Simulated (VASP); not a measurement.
# PbSe (Immm) in VASP: notebook, part 2 of 2

VASP 6.6.1. Earlier steps stand in the parts before.

## Step 3: Single point, PBE+D3(BJ)

This run uses another cell than the first one, of 30.11 Å³/atom.

INCAR

```
PREC     = Accurate       # precision mode
ENCUT    = 520            # plane-wave cutoff, eV
EDIFF    = 1E-7           # SCF threshold, eV
ISMEAR   = 0              # smearing method
SIGMA    = 0.03           # smearing width, eV
LREAL    = False          # projectors in reciprocal space
LASPH    = True           # aspherical terms in the spheres
NELM     = 100            # most SCF steps
ALGO     = Normal         # electronic algorithm
ISIF     = 2              # what is computed and relaxed
LWAVE    = False          # write WAVECAR
LCHARG   = True           # write CHGCAR
GGA      = PE             # functional
IVDW     = 12             # dispersion correction
LELF     = True           # ELF
LVHAR    = True         
NBANDS   = 17             # bands
```

KPOINTS

```
regular mesh
0
Gamma
  10 10 10
```

POSCAR

```
PbSe
1.0
   -0.3373796071      3.1514322392      3.0670873374
    3.1514322392     -0.3373796071      3.0670873374
    2.8140526321      2.8140526321      0.0000000000
Pb Se
1 1
Direct
    0.0000000000      0.0000000000      0.0000000000
    0.5000000000      0.5000000000      0.5000000000
```

Potentials or basis: VASP PAW PBE potentials, release 64 (Pb_d, Se).

Launch:

```
cat potpaw_PBE.64/Pb_d/POTCAR potpaw_PBE.64/Se/POTCAR > POTCAR
mpirun -np 1 vasp_std > vasp.out
```

OUTCAR:

```text
PREC = Accurate
   ENCUT = 520
   EDIFF = 1E-7
   ISMEAR = 0
   LREAL = False
   LASPH = True
   NELM = 100
   ISIF = 2
   GGA = PE
   IVDW = 12
 IVDW          = 12

 ion  position               nearest neighbor table
   1  0.000  0.000  0.000-   2 3.07   2 3.07   2 3.17   2 3.17   2 3.17   2 3.17
   2  0.500  0.500  0.500-   1 3.07   1 3.07   1 3.17   1 3.17   1 3.17   1 3.17

  LATTYP: Found a body centered orthorhombic cell.
 ALAT       =     3.9796713975
 B/A-ratio  =     1.2397820163
 C/A-ratio  =     1.5413771797

  Lattice vectors:

[... 669 lines left out ...]

 Edisp (eV)   -0.70195

 E8    (eV) :    -0.3279

  FORCE on cell =-STRESS in cart. coord.  units (eV):
  Direction    XX          YY          ZZ          XY          YZ          ZX
  --------------------------------------------------------------------------------------
  -------------------------------------------------------------------------------------
  Total      -1.09576    -1.09576    -0.46280     1.39052     0.00000     0.00000
  in kB     -29.15149   -29.15149   -12.31222    36.99324     0.00000     0.00000
  external pressure =      -23.54 kB  Pullay stress =        0.00 kB

 VOLUME and BASIS-vectors are now :
 -----------------------------------------------------------------------------
  energy-cutoff  :      520.00
  volume of cell :       60.22
      direct lattice vectors                 reciprocal lattice vectors
    -0.337379607  3.151432239  3.067087337    -0.143315267  0.143315267  0.163021116
     3.151432239 -0.337379607  3.067087337     0.143315267 -0.143315267  0.163021116
     2.814052632  2.814052632  0.000000000     0.177679690  0.177679690 -0.163021116

 POSITION                                       TOTAL-FORCE (eV/Angst)
 -----------------------------------------------------------------------------------
      0.00000      0.00000      0.00000        -0.000000      0.000000     -0.000000
      2.81405      2.81405      3.06709         0.000000     -0.000000      0.000000
 -----------------------------------------------------------------------------------
    total drift:                                0.000000      0.000000      0.000000

  FREE ENERGIE OF THE ION-ELECTRON SYSTEM (eV)
  ---------------------------------------------------
  free  energy   TOTEN  =        -8.7461707781 eV

  energy  without entropy=       -8.7461705245  energy(sigma->0) =       -8.74617065
```

It took 63 s on 1 thread of Intel Xeon 6975P-C (Granite Rapids), shared host; peak memory 0.32 GiB.

Results:

```yaml
Free_energy: -8.7462 eV
Pressure: -2.4 GPa
Band_gap_on_the_k_mesh: zero (bands 10 and 11 overlap by 0.48 eV)
Dispersion_energy_per_atom: -0.351 eV
```

Levels at points of the mesh, in eV from the Fermi level:
```tsv
k point	band 8	band 9	band 10	band 11	band 12	band 13
(0.00, 0.00, 0.00)	-2.10	-1.80	-0.56	4.66	4.85	4.88
(0.50, 0.00, 0.00)	-1.13	-0.52	0.27	0.70	2.21	2.89
(0.50, 0.50, 0.00)	-4.48	-3.64	-1.69	4.40	5.43	5.76
(0.00, 0.00, 0.50)	-1.51	-1.39	-0.28	-0.20	1.27	1.98
(0.50, 0.00, 0.50)	-4.39	-2.85	-2.62	3.94	4.07	5.86
```

Caveat: semilocal functionals underestimate gaps, and a narrow one can read as zero; spin-orbit coupling is left out, which moves the levels of the heavy elements.

## Step 4: Single point, PBE+D3(BJ)

This run uses another cell than the first one, of 30.37 Å³/atom.

INCAR

```
  PREC = Accurate
  ENCUT = 520
  EDIFF = 1E-6
  ISMEAR = 0
  SIGMA = 0.03
  LREAL = False
  LASPH = True
  NELM = 100
  ALGO = Normal
  ISIF = 2
  LWAVE = False
  LCHARG = False
  GGA = PE
  IVDW = 12
  NBANDS = 17
```

KPOINTS is that of step 3.

POSCAR

```
PbSe
1.0
   -0.1686898036      3.1514322392      3.0670873374
    3.1514322392     -0.1686898036      3.0670873374
    2.9827424356      2.9827424356      0.0000000000
Pb Se
1 1
Direct
    0.0000000000      0.0000000000      0.0000000000
    0.5000000000      0.5000000000      0.5000000000
```

Launch:

```
cat potpaw_PBE.64/Pb_d/POTCAR potpaw_PBE.64/Se/POTCAR > POTCAR
mpirun -np 1 vasp_std > vasp.out
```

Run time: 55 s. Hardware: 1 thread of Intel Xeon 6975P-C (Granite Rapids), shared host; peak memory 0.34 GiB.

Results (log left out):

- Free energy: -8.8469 eV
- Pressure: -2.3 GPa
- Band gap on the k mesh: zero (bands 10 and 11 overlap by 0.03 eV)
- Dispersion energy per atom: -0.348 eV

Stress tensor (GPa, compression positive):
```
-3.17  1.78  0.00
 1.78 -3.17  0.00
 0.00  0.00 -0.67
```

Levels at points of the mesh, in eV from the Fermi level:
```
           k point  band 6  band 7  band 8  band 9  band 10  band 11  band 12  band 13  band 14  band 15
(0.00, 0.00, 0.00)  -13.21   -6.56   -1.99   -1.91    -1.24     4.27     4.43     4.81     5.87     6.71
(0.50, 0.00, 0.00)  -12.33   -8.75   -1.31   -1.10     0.01     0.49     1.90     2.09     8.20     8.57
(0.50, 0.50, 0.00)  -11.93   -7.52   -4.65   -3.45    -2.49     3.88     5.13     5.35     5.88    11.08
(0.00, 0.00, 0.50)  -12.23   -8.46   -1.58   -1.42    -0.29    -0.01     1.31     1.75     8.46     9.62
(0.50, 0.00, 0.50)  -12.02   -7.35   -4.58   -3.08    -2.82     3.87     4.56     5.64     5.72    10.05
```

Caveat: semilocal functionals underestimate gaps, and a narrow one can read as zero; spin-orbit coupling is left out, which moves the levels of the heavy elements.

## Step 5: Single point, PBE+D3(BJ)

This run uses another cell than the first one, of 31.92 Å³/atom.

INCAR

```
SYSTEM = PbSe
PREC = Accurate
ENCUT = 520
EDIFF = 1E-6
ISMEAR = 0
SIGMA = 0.03
LREAL = .FALSE.
LASPH = .TRUE.
NELM = 80
ALGO = Normal
ISIF = 2
LWAVE = .FALSE.
LCHARG = .TRUE.
GGA = PE
IVDW = 12
LELF = .TRUE.
LVHAR = .TRUE.
NBANDS = 17
```

KPOINTS

```
regular mesh
0
G
  10 10 10
  0 0 0
```

POSCAR

```
PbSe
1.0
   -0.2530347053      3.2357771410      3.0670873374
    3.2357771410     -0.2530347053      3.0670873374
    2.9827424356      2.9827424356      0.0000000000
Pb Se
1 1
Direct
    0.0000000000      0.0000000000      0.0000000000
    0.5000000000      0.5000000000      0.5000000000
```

Launch:

```
cat potpaw_PBE.64/Pb_d/POTCAR potpaw_PBE.64/Se/POTCAR > POTCAR
mpirun -np 1 vasp_std > vasp.out
```

Run time: 62 s. Hardware: 1 thread of Intel Xeon 6975P-C (Granite Rapids), shared host; peak memory 0.34 GiB.

Results (log left out):

```
Free energy                : -8.7392 eV
Pressure                   : -1.9 GPa
Band gap on the k mesh     : zero (bands 10 and 11 overlap by 0.09 eV)
Dispersion energy per atom : -0.340 eV
```

Stress tensor (GPa, compression positive):
```
-3.13  2.37  0.00
 2.37 -3.13  0.00
 0.00  0.00  0.61
```

Levels at points of the mesh, in eV from the Fermi level:
```tsv
k point	band 6	band 7	band 8	band 9	band 10	band 11	band 12	band 13	band 14	band 15
(0.00, 0.00, 0.00)	-12.80	-6.64	-1.84	-1.76	-0.78	4.07	4.26	5.05	5.76	6.98
(0.50, 0.00, 0.00)	-12.03	-8.54	-1.07	-0.78	0.04	0.67	2.08	2.33	8.05	8.11
(0.50, 0.50, 0.00)	-11.64	-7.51	-4.27	-3.28	-1.99	4.15	4.90	5.18	5.88	10.73
(0.00, 0.00, 0.50)	-11.91	-8.17	-1.42	-1.29	-0.22	-0.04	1.30	1.97	8.47	9.53
(0.50, 0.00, 0.50)	-11.79	-7.22	-4.14	-2.86	-2.35	3.95	4.14	5.38	5.80	9.24
```

Caveat: semilocal functionals underestimate gaps, and a narrow one can read as zero; spin-orbit coupling is left out, which moves the levels of the heavy elements.

## Step 6: The runs side by side

| cell | gap on the mesh (eV) | pressure (GPa) |
| --- | --- | --- |
| a = 4.351, b = 4.351, c = 3.860 Å, angles 63.7, 63.7, 67.2°, 2 atoms | none | -0.1 |
| a = 4.410, b = 4.410, c = 3.980 Å, angles 63.2, 63.2, 68.0°, 2 atoms | none | -2.4 |
| a = 4.401, b = 4.401, c = 4.218 Å, angles 61.4, 61.4, 64.5°, 2 atoms | none | -2.3 |
| a = 4.466, b = 4.466, c = 4.218 Å, angles 61.8, 61.8, 67.1°, 2 atoms | none | -1.9 |

Alike in all rows: task single point; level PBE+D3(BJ); potentials or basis VASP PAW PBE potentials, release 64 (Pb_d, Se); no spin polarisation; k mesh 10 × 10 × 10; cutoff (eV) 520; smearing gaussian 0.03 eV.

Caveats: semilocal functionals underestimate gaps, and a narrow one can read as zero; spin-orbit coupling is left out, which moves the levels of the heavy elements.

Total energies depend on the potentials used, so only differences within one code and one set of settings carry meaning.
